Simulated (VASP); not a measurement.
Set up this calculation in VASP 6.6.1, as the native input.

```yaml
Task: single point
Functional: revPBE
Dispersion: D3(BJ)
Potentials_or_basis: VASP PAW PBE potentials, release 64 (Sn_d, O)
Cutoff: 520 eV
k_mesh: 7 × 7 × 6
Occupations: fermi-dirac, width 0.05 eV
Spin: no spin polarisation
Dipole_correction: no
Further_INCAR_settings: ALGO = Normal; EDIFF = 1e-06; NBANDS = 28
```

The structure of SnO lies in POSCAR:

```
SnO
1.0
    3.8389522158      0.0000000000      0.0000000000
    0.0000000000      3.8389522158      0.0000000000
    0.0000000000      0.0000000000      4.9192779074
Sn O
2 2
Direct
    0.5000000000      0.0000000000      0.7646261400
    0.0000000000      0.5000000000      0.2353738600
    0.0000000000      0.0000000000      0.0000000000
    0.5000000000      0.5000000000      0.0000000000
```

These files were run (other wordings do the same):

INCAR

```
PREC = Accurate
ENCUT = 520
EDIFF = 1E-6
ISMEAR = -1
SIGMA = 0.05
LREAL = False
LASPH = True
NELM = 60
ALGO = Normal
ISIF = 2
LWAVE = False
LCHARG = False
GGA = RE
IVDW = 12
NBANDS = 28
```

KPOINTS

```
regular mesh
0
Gamma
  7 7 6
```

Potentials or basis: VASP PAW PBE potentials, release 64 (Sn_d, O).

Run with:

```console
$ cat potpaw_PBE.64/Sn_d/POTCAR potpaw_PBE.64/O/POTCAR > POTCAR
$ mpirun -np 1 vasp_std > vasp.out
```

It gave:

```json
{
 "Pressure": "0.0 GPa",
 "Largest force": "0.346 eV/Å",
 "Band gap on the k mesh": "0.45 eV (least direct gap 2.03 eV)",
 "Dispersion energy per atom": "-0.431 eV"
}
```

Caveat: semilocal functionals underestimate gaps, and a narrow one can read as zero; the PAW data sets were made with another functional, which shifts forces and pressure a little; spin-orbit coupling is left out, which moves the levels of the heavy elements.

It took 40 s on 1 thread of Intel(R) Xeon(R) 6975P-C (Granite Rapids), on a shared host, peak memory 0.23 GiB.
